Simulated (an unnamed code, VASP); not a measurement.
## Two plane-wave programs on AlAs

```
Al As
1.0
     0.00000    2.81438    2.81438
     2.81438    0.00000    2.81438
     2.81438    2.81438    0.00000
Al As
1 1
Cartesian
  0.0000 0.0000 0.0000
  1.4072 1.4072 1.4072
```

Alike in both runs: functional LDA; k mesh 8 × 8 × 8; occupations gaussian, width 0.02 eV; no spin polarisation.

The unnamed code relaxed the structure, and its values are those at the end. VASP's run is a single point on that final structure, the one shown.

|  | VASP | unnamed code |
| --- | --- | --- |
| version | VASP 6.6.1 | unnamed code |
| potentials or method | VASP PAW LDA potentials, release 64 (Al, As), cutoff 500 eV | scalar-relativistic, plane waves, PAW |
| valence electrons in the cell | 8 | 18 |

```csv
,VASP,unnamed code,unnamed code less VASP
gap on the k mesh at the Fermi level (eV),1.31,1.32,+0.014
least direct gap on the mesh (eV),2.02,1.98,-0.034
pressure (GPa),0.4,0.0,-0.36
```

LDA's correlation is that of Perdew and Zunger in VASP and of Perdew and Wang (1992) in the unnamed code. VASP's potentials hold 8 valence electrons a cell and the unnamed code's 18, so a difference there can come from the potentials and not from the codes.

Time and hardware:

|  | unnamed code | VASP |
| --- | --- | --- |
| wall time | 2.4 s | not given |
| run on | 4 threads | 1 core |
| processor | AMD EPYC 7R13 (Zen 3) | AMD EPYC 9R45 (Zen 5) |
| launch command | `dft run input.yaml --threads 4 --pin off --max-ram 10240MiB --backend cpu --events-out ev --progress --plain --runs-dir out` | `mpirun -np 1 vasp_std > vasp.out` |

Each run was timed once on a shared host, so it is rough. The unnamed code's time covers its whole relaxation, of 4 steps. The unnamed code was a development build.
